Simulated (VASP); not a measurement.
# Cu (P6_3/mmc) in VASP: relaxation of cell and atoms with r2SCAN

Aim: the relaxation of cell and atoms of Cu with r2SCAN.

All numbers are computed with VASP 6.6.1; they aren't measurements. Logs are shortened: lines on timing, memory, paths and dates and some standing lists are left out, and cuts for length are marked.

## Step 1: The cell of the first run

It takes space group P6_3/mmc (No. 194, hexagonal). Conventional cell: a = 2.560 Å, b = 2.560 Å, c = 4.180 Å, α = 90.00°, β = 90.00°, γ = 120.00°. Cu (site symmetry -6m2) has 12 Cu at 2.56 Å within 3.4 Å.

This isn't the form of Cu at room conditions, which is fcc.

## Step 2: Relaxation of cell and atoms, r2SCAN

The input, POSCAR:

```
Cu
1.0
    2.5600000000      0.0000000000      0.0000000000
   -1.2800000000      2.2170250337      0.0000000000
    0.0000000000      0.0000000000      4.1804800000
Cu
2
Direct
    0.3333333333      0.6666666667      0.2500000000
    0.6666666667      0.3333333333      0.7500000000
```

The input, INCAR.step1:

```
PREC = Accurate ; ENCUT = 660
ISMEAR = -1 ; SIGMA = 0.05
LREAL = False ; LASPH = True
NELM = 120 ; GGA = PE
ALGO = Normal ; EDIFF = 1E-5
LWAVE = True ; LCHARG = False
GGA_COMPAT = False ; IBRION = 2
ISIF = 3 ; EDIFFG = -0.005
NELMIN = 4 ; NSW = 100
```

The input, INCAR.step2:

```
PREC = Accurate ; ENCUT = 660
EDIFF = 1E-7 ; ISMEAR = -1
SIGMA = 0.05 ; LREAL = False
LASPH = True ; NELM = 120
ALGO = Normal ; ISIF = 3
LWAVE = False ; LCHARG = False
METAGGA = R2SCAN ; LMIXTAU = True
IBRION = 2 ; NSW = 80
EDIFFG = -0.02 ; ISTART = 1
GGA_COMPAT = False ; NELMIN = 4
```

The input, KPOINTS:

```
regular mesh
0
Gamma
  19 19 11
```

Potentials or basis: VASP PAW PBE potentials, release 64 (Cu).

The run is started by

```console
$ cat potpaw_PBE.64/Cu/POTCAR > POTCAR
$ cp INCAR.step1 INCAR
$ mpirun -np 1 vasp_std > vasp.out
$ cp INCAR.step2 INCAR
$ mpirun -np 1 vasp_std > vasp.out
```

OUTCAR:

```text
PREC = Accurate
   ENCUT = 660
   EDIFF = 1E-7
   ISMEAR = -1
   LREAL = False
   LASPH = True
   NELM = 120
   ISIF = 3
   METAGGA = R2SCAN
   IBRION = 2
   NSW = 80
   EDIFFG = -0.02
   ISTART = 1
   NELMIN = 4

 ion  position               nearest neighbor table
   1  0.333  0.667  0.250-   2 2.56   2 2.56   2 2.56   2 2.56   2 2.56   2 2.56
   2  0.667  0.333  0.750-   1 2.56   1 2.56   1 2.56   1 2.56   1 2.56   1 2.56

  LATTYP: Found a hexagonal cell.
 ALAT       =     2.5600000000
 C/A-ratio  =     1.6330000000

  Lattice vectors:

 A1 = (   2.5600000000,   0.0000000000,   0.0000000000)
 A2 = (  -1.2800000000,   2.2170250337,   0.0000000000)
 A3 = (   0.0000000000,   0.0000000000,   4.1804800000)

Analysis of symmetry for initial positions (statically):
=====================================================================
 Subroutine PRICEL returns:
 Original cell was already a primitive cell.

 Routine SETGRP: Setting up the symmetry group for a
 hexagonal supercell.

 Subroutine GETGRP returns: Found 24 space group operations
 (whereof 12 operations were pure point group operations)
 out of a pool of 24 trial point group operations.

The static configuration has the point symmetry D_3d.
 The point group associated with its full space group is D_6h.

Analysis of symmetry for dynamics (positions and initial velocities):
=====================================================================
 Subroutine PRICEL returns:
 Original cell was already a primitive cell.

 Routine SETGRP: Setting up the symmetry group for a
 hexagonal supercell.

 Subroutine GETGRP returns: Found 24 space group operations
 (whereof 12 operations were pure point group operations)
 out of a pool of 24 trial point group operations.

The dynamic configuration has the point symmetry D_3d.
 The point group associated with its full space group is D_6h.

 Subroutine INISYM returns: Found 24 space group operations
 (whereof 12 operations are pure point group operations),
 and found     1 'primitive' translations

----------------------------------------------------------------------------------------

                                     Primitive cell

  volume of cell :      23.7267

  direct lattice vectors                    reciprocal lattice vectors
     2.560000000  0.000000000  0.000000000     0.390625000  0.225527449  0.000000000
    -1.280000000  2.217025034  0.000000000     0.000000000  0.451054898  0.000000000
     0.000000000  0.000000000  4.180480000     0.000000000  0.000000000  0.239206981

  length of vectors
     2.560000000  2.560000000  4.180480000     0.451054898  0.451054898  0.239206981

  position of ions in fractional coordinates (direct lattice)
     0.333333333  0.666666667  0.250000000
     0.666666667  0.333333333  0.750000000

  ion indices of the primitive-cell ions
   primitive index   ion index
                 1           1
                 2           2

----------------------------------------------------------------------------------------

 KPOINTS: regular mesh

Automatic generation of k-mesh.
 Grid dimensions read from file:
 generate k-points for:   19   19   11

 Generating k-lattice:

  Cartesian coordinates                     Fractional coordinates (reciprocal lattice)
     0.020559211  0.011869866  0.000000000     0.052631579  0.000000000  0.000000000
     0.000000000  0.023739731  0.000000000     0.000000000  0.052631579  0.000000000
     0.000000000  0.000000000  0.021746089     0.000000000  0.000000000  0.090909091

  Length of vectors
     0.023739731  0.023739731  0.021746089

  Shift w.r.t. Gamma in fractional coordinates (k-lattice)
     0.000000000  0.000000000  0.000000000

 Subroutine IBZKPT returns following result:
 ===========================================

 Found    240 irreducible k-points:

 Following reciprocal coordinates:
            Coordinates               Weight
  0.000000  0.000000  0.000000      1.000000
  0.052632 -0.000000  0.000000      6.000000
  0.105263 -0.000000  0.000000      6.000000
  0.157895  0.000000  0.000000      6.000000
  0.210526  0.000000  0.000000      6.000000
  0.263158  0.000000  0.000000      6.000000
[... 16 lines left out ...]
  0.263158  0.105263  0.000000     12.000000
  0.315789  0.105263  0.000000     12.000000
 [... further k-points ...]
   k-points           NKPTS =    240   k-points in BZ     NKDIM =    240   number of bands    NBANDS=     15
   number of dos      NEDOS =    301   number of ions     NIONS =      2
   total plane-waves  NPLWV =  20736
   dimension x,y,z NGX =    24 NGY =   24 NGZ =   36
   dimension x,y,z NGXF=    48 NGYF=   48 NGZF=   72
   ions per type =               2
   NGX,Y,Z   is equivalent  to a cutoff of  15.59, 15.59, 14.32 a.u.
   NGXF,Y,Z  is equivalent  to a cutoff of  31.17, 31.17, 28.63 a.u.
 SYSTEM =  unknown system
   PREC   = accura    normal or accurate (medium, high low for compatibility)
   ISTART =      1    job   : 0-new  1-cont  2-samecut
   ICHARG =      0    charge: 1-file 2-atom 10-const
   ISPIN  =      1    spin polarized calculation?
   LNONCOLLINEAR =      F non collinear calculations
   LSORBIT =      F    spin-orbit coupling
   LASPH  =      T    aspherical Exc in radial PAW
   ENCUT  =  660.0 eV  48.51 Ry    6.96 a.u.   5.36  5.36  8.76*2*pi/ulx,y,z
   NELM   =    120;   NELMIN=  4; NELMDL=  0     # of ELM steps
   EDIFF  = 0.1E-06   stopping-criterion for ELM
   LREAL  =      F    real-space projection
   EDIFFG = -.2E-01   stopping-criterion for IOM
   NSW    =     80    number of steps for IOM
   IBRION =      2    ionic relax: 0-MD 1-quasi-New 2-CG
   NFREE  =      1    steps in history (QN), initial steepest desc. (CG)
   ISIF   =      3    stress and relaxation
   ISYM   =      2    0-nonsym 1-usesym 2-fastsym
   POTIM  = 0.5000    time-step for ionic-motion
   TEBEG  =    0.0;   TEEND  =   0.0 temperature during run
   PSTRESS=    0.0 pullay stress
   NELECT =      22.0000    total number of electrons
   NUPDOWN=      -1.0000    fix difference up-down
   EMIN   =  10.00;   EMAX   =-10.00  energy-range for DOS
   EFERMI =   0.00;   METHOD = LEGACY
   ISMEAR =    -1;   SIGMA  =   0.05  broadening in eV -4-tet -1-fermi 0-gaus
   EFERMI_NEDOS =   21; number of points for ismear=-14 and -15
   IALGO  =     38    algorithm
   IMIX   =      4    mixing-type and parameters
     AMIX     =   0.40;   BMIX     =  1.00
     AMIX_MAG =   1.60;   BMIX_MAG =  1.00
  volume/ion in A,a.u.               =      11.86        80.06
  Fermi-wavevector in a.u.,A,eV,Ry     =   1.596382  3.016725 34.673570  2.548435
  Thomas-Fermi vector in A             =   2.694153
   LORBIT       =      0    0 simple, 1 ext, 2 COOP (PROOUT), +10 PAW based schemes
   METAGGA = R2SCAN    functional components
   LHFCALC =     F    Hartree Fock is set to
   AEXX    =    0.0000 exact exchange contribution
   IVDW    =     0    specifies the selected vdW correction
   LEPSILON=     F    determine dielectric tensor
   LRPA    =     F    only Hartree local field effects (RPA)
 conjugate gradient relaxation of ions
 non-spin polarized calculation
  energy-cutoff  :      660.00
  volume of cell :       23.73
 maximum number of plane-waves:       941
 NGX is ok and might be reduce to    24

--------------------------------------- Ionic step        1  -------------------------------------------

 number of electron      22.0000019 magnetization

 Free energy of the ion-electron system (eV)
  ---------------------------------------------------
  ext. energy  EPLUGINS =         0.00000000
  ---------------------------------------------------
  free energy    TOTEN  =       -21.62597276 eV

  energy without entropy =      -21.61949042  energy(sigma->0) =      -21.62273159

------------------------ aborting loop because EDIFF is reached ----------------------------------------

  FORCE on cell =-STRESS in cart. coord.  units (eV):
  Direction    XX          YY          ZZ          XY          YZ          ZX
  --------------------------------------------------------------------------------------
  -------------------------------------------------------------------------------------
  Total       -0.7933731     -0.7933731     -0.5276528      0.0000000      0.0000000     -0.0000000
  in kB      -53.5736604    -53.5736604    -35.6305166      0.0000000      0.0000000     -0.0000000
  external PRESSURE =     -47.5926124 kB  Pullay stress =       0.0000000 kB
[... 165 lines left out ...]
  energy  without entropy=      -21.6325077999  energy(sigma->0) =      -21.63541029

--------------------------------------- Ionic step        6  -------------------------------------------

 number of electron      22.0000005 magnetization

 Free energy of the ion-electron system (eV)
  ---------------------------------------------------
  ext. energy  EPLUGINS =         0.00000000
  ---------------------------------------------------
  free energy    TOTEN  =       -21.63837868 eV

  energy without entropy =      -21.63268718  energy(sigma->0) =      -21.63553293

 E-fermi :   7.7904     XC(G=0): -13.9360

 val. band max:        7.7884570694   @ k =   0.4737   0.0526   0.1818
 cond. band min:       7.7909249787   @ k =   0.3684   0.1053   0.4545
 fundamental gap:      0.0024679093
 Fermi energy:         7.7904371680

 k-point     1 :       0.0000    0.0000    0.0000
  band No.  band energies     occupation
      1      -2.1443      2.00000
      2       2.3235      2.00000
      3       4.4808      2.00000
      4       4.5692      2.00000
      5       4.5692      2.00000
      6       4.7815      2.00000
      7       4.7815      2.00000
      8       5.1179      2.00000
      9       5.1179      2.00000
     10       5.8752      2.00000
     11       5.8752      2.00000
     12       6.5205      2.00000
     13      11.7140      0.00000
     14      30.2868      0.00000
     15      31.2141      0.00000
[... 397 lines left out ...]
 k-point    24 :       0.3158    0.1053    0.0000
  band No.  band energies     occupation
      1       1.9349      2.00000
      2       3.1676      2.00000
      3       3.2972      2.00000
      4       3.9938      2.00000
      5       4.4671      2.00000
      6       4.6881      2.00000
      7       4.7183      2.00000
      8       5.5712      2.00000
      9       5.8547      2.00000
     10       5.9578      2.00000
     11       6.4312      2.00000
     12      12.8891      0.00000
     13      13.6660      0.00000
     14      15.2484      0.00000
     15      20.0118      0.00000

 [... further k-points ...]

------------------------ aborting loop because EDIFF is reached ----------------------------------------

  FORCE on cell =-STRESS in cart. coord.  units (eV):
  Direction    XX          YY          ZZ          XY          YZ          ZX
  --------------------------------------------------------------------------------------
  -------------------------------------------------------------------------------------
  Total        0.0041392      0.0041392      0.0149109      0.0000000     -0.0000000      0.0000000
  in kB        0.2888129      0.2888129      1.0404165      0.0000000     -0.0000000      0.0000000
  external PRESSURE =       0.5393474 kB  Pullay stress =       0.0000000 kB
[... 17 lines left out ...]
  FREE ENERGIE OF THE ION-ELECTRON SYSTEM (eV)
  ---------------------------------------------------
  free  energy   TOTEN  =       -21.6383786782 eV

  energy  without entropy=      -21.6326871765  energy(sigma->0) =      -21.63553293

 reached required accuracy - stopping structural energy minimisation
```

Wall time 34 min (1 thread of Intel Xeon Platinum 8259CL at 2.50GHz (Skylake/Cascade Lake), shared host); peak memory 0.25 GiB.

What came out:

| Quantity | Value |
| --- | --- |
| Free energy | -21.6384 eV |
| Relaxed volume | 11.48 Å³/atom |
| Relaxed cell | a = 2.523 Å, b = 2.523 Å, c = 4.164 Å, α = 90.00°, β = 90.00°, γ = 120.00° |
| Space group after relaxing (to 0.1 Å) | P6_3/mmc (No. 194) |
| Energy gained by relaxing | 6.2 meV/atom |
| Ionic steps | 6 |
| Pressure after relaxing | 0.1 GPa |
| Band gap on the k mesh | zero (bands 11 and 12 overlap by 5.84 eV) |

Stress tensor (GPa, compression positive):
```
0.03 0.00 0.00
0.00 0.03 0.00
0.00 0.00 0.10
```

Step by step:
```
step  energy change (eV)  largest force (eV/Å)  pressure (GPa)  volume (Å³)
   1              0.0000                0.0000           -4.76        23.73
   2             -0.0079                0.0000            3.17        22.54
   3             -0.0120                0.0000            0.01        22.97
   4             -0.0120                0.0000            0.10        22.95
   5             -0.0123                0.0000            0.08        22.96
   6             -0.0124                0.0000            0.05        22.96
```

Final structure:
```xyz
2
Lattice="2.5233 0.0000 0.0000 -1.2616 2.1852 0.0000 0.0000 0.0000 4.1643" Properties=species:S:1:pos:R:3 pbc="T T T"
Cu    0.0000    1.4568    1.0411
Cu    1.2616    0.7284    3.1232
```

Caveat: the PAW data sets were made with another functional, which shifts forces and pressure a little.
